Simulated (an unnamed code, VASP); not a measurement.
**One calculation of Ni, two programs**

```xyz
4
Lattice="2.4894 0.0000 0.0000 0.0000 2.4894 0.0000 0.0000 0.0000 21.2808" Properties=species:S:1:pos:R:3 pbc="T T T"
Ni    0.6223    0.6223    8.0513
Ni    1.8670    1.8670    9.7466
Ni    0.6223    0.6223   11.5342
Ni    1.8670    1.8670   13.2295
```

Alike in both runs: functional PBE; k mesh 16 × 16 × 1; occupations fermi-dirac, width 0.1 eV; collinear spin.

The unnamed code relaxed the structure, and its values are those at the end. VASP's run is a single point on that final structure, the one shown.

|  | VASP | unnamed code |
| --- | --- | --- |
| version | VASP 6.6.1 | unnamed code |
| potentials or method | VASP PAW PBE potentials, release 64 (Ni) | PAW with the unnamed code's default frozen-core files, scalar-relativistic |
| plane-wave cutoff (eV) | 520 | 420 |
| valence electrons in the cell | 40 | 72 |

|  | VASP | unnamed code | unnamed code less VASP |
| --- | --- | --- | --- |
| rms of the force components (eV/Å) | 0.003 | 0.000 | -0.0031 |
| net moment per atom (μB) | 0.67 | 0.68 | +0.013 |
| size of the moment on the site where the two differ most (μB) | 0.64 | 0.69 | +0.043 |

Site moments also hang on the region over which each program counts them. VASP's potentials hold 40 valence electrons a cell and the unnamed code's 72, so a difference there can come from the potentials and not from the codes. The unnamed code's warnings: stress scf threshold loose.

Run times:

|  | unnamed code | VASP |
| --- | --- | --- |
| wall time | 165 s | not given |
| run on | 2 threads | 1 core |
| processor | Arm Neoverse V1 | Intel Xeon 8259CL |
| launch command | `dft run input.yaml --threads 2 --pin off --max-ram 6144MiB --backend cpu --events-out ev --progress --plain --runs-dir out` | `mpirun -np 1 vasp_std > vasp.out` |

Each time is that of a single run on a shared host, so it is rough. The unnamed code's time covers its whole relaxation, of 4 steps. The unnamed code was a development build. These times show the scale of the cost.
